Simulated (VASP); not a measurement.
Here is a VASP 6.6.1 calculation.

Contents of INCAR:

```
ALGO = Normal
EDIFF = 1E-6
ENCUT = 500
GGA = PE
GGA_COMPAT = F
ISIF = 2
ISMEAR = 0
LASPH = T
LCHARG = T
LELF = T
LREAL = F
LVHAR = T
LWAVE = F
NBANDS = 67
NELM = 120
PREC = Accurate
SIGMA = 0.2
```

KPOINTS

```
k-points
0
Gamma
  3 3 3
```

File POSCAR:

```
SiGe3Pt
1.0
    7.5774468510      0.0000000000      0.0000000000
   -3.7887234255      6.5622614688      0.0000000000
    0.0000000000      0.0000000000      4.6297530004
Si Ge Pt
2 6 2
Direct
    0.3333333333      0.6666666667      0.5000000000
    0.6666666667      0.3333333333      0.5000000000
    0.2043514915      0.4086452608      0.0000000000
    0.5913547392      0.7957062307      0.0000000000
    0.2042937693      0.7956485085      0.0000000000
    0.4086452608      0.2043514915      0.0000000000
    0.7957062307      0.5913547392      0.0000000000
    0.7956485085      0.2042937693      0.0000000000
    0.0000000000      0.0000000000      0.0000000000
    0.0000000000      0.0000000000      0.5000000000
```

Potentials or basis: VASP PAW PBE potentials, release 64 (Si, Ge_d, Pt).

The run is started by

```bash
$ cat potpaw_PBE.64/Si/POTCAR potpaw_PBE.64/Ge_d/POTCAR potpaw_PBE.64/Pt/POTCAR > POTCAR
$ mpirun -np 1 vasp_std > vasp.out
```

What does it give for the pressure?

-0.5 GPa.

What does it give for the largest force?

0.006 eV/Å.

Stress tensor (GPa, compression positive):
```
-0.46  0.00  0.00
 0.00 -0.46  0.00
 0.00  0.00 -0.63
```

Caveat: the k points lie up to 0.45 Å⁻¹ apart, too coarse for converged energies and pressures of a metal.

Cost: the PBE single point behind this (10 atoms in its input) took 2.3 min (wall time) on one MPI rank of Intel Xeon (Emerald Rapids). The host was shared with other jobs, which can slow a run.
